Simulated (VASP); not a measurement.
Write the native input for VASP 6.6.1 that does the following.

```
Task                   : single point
Functional             : PBEsol
Potentials or basis    : VASP PAW PBE potentials, release 64 (Hf_pv, N)
Cutoff                 : 520 eV
k mesh                 : 22 × 22 × 22
Occupations            : gaussian, width 0.15 eV
Spin                   : no spin polarisation
Dipole correction      : no
Further INCAR settings : ALGO = Normal; EDIFF = 1e-06; NBANDS = 14
```

The structure of HfN lies in POSCAR:

```
HfN
1.0
    0.0000000000      2.3098586213      2.3098586213
    2.2507757577      0.0590828636      2.2507757577
    2.2507757577      2.2507757577      0.0590828636
Hf N
1 1
Direct
    0.0000000000      0.0000000000      0.0000000000
    0.5000000000      0.5000000000      0.5000000000
```

This cell differs from its parent crystal: strain +0.0525 x Voigt [0, 0, 0, 1, 0, 0].

The input as run:

INCAR

```
SYSTEM = HfN
ALGO = Normal
EDIFF = 1E-6
ENCUT = 520
GGA = PS
ISIF = 2
ISMEAR = 0
LASPH = .True.
LCHARG = .True.
LELF = .True.
LREAL = .False.
LVHAR = .True.
LWAVE = .False.
NBANDS = 14
NELM = 100
PREC = Accurate
SIGMA = 0.15
```

KPOINTS

```
k-points
0
Gamma
  22 22 22
  0 0 0
```

Potentials or basis: VASP PAW PBE potentials, release 64 (Hf_pv, N).

Launch:

```bash
$ cat potpaw_PBE.64/Hf_pv/POTCAR potpaw_PBE.64/N/POTCAR > POTCAR
$ mpirun -np 1 vasp_std > vasp.out
```

Results of the run:

```json
{
  "Pressure": "-1.9 GPa",
  "Band gap on the k mesh": "zero (an odd number of electrons rules out a gap without spin polarisation)"
}
```

Caveat: the cell differs from its parent crystal (strain +0.0525 x Voigt [0, 0, 0, 1, 0, 0]); the PAW data sets were made with another functional, which shifts forces and pressure a little; spin-orbit coupling is left out, which moves the levels of the heavy elements; an odd number of electrons without spin polarisation forces a metal; a magnetic or distorted state may lie lower.

Wall time 2.9 min on 1 thread of Intel(R) Xeon(R) Platinum 8488C (Sapphire Rapids), on a shared host, peak memory 0.58 GiB.
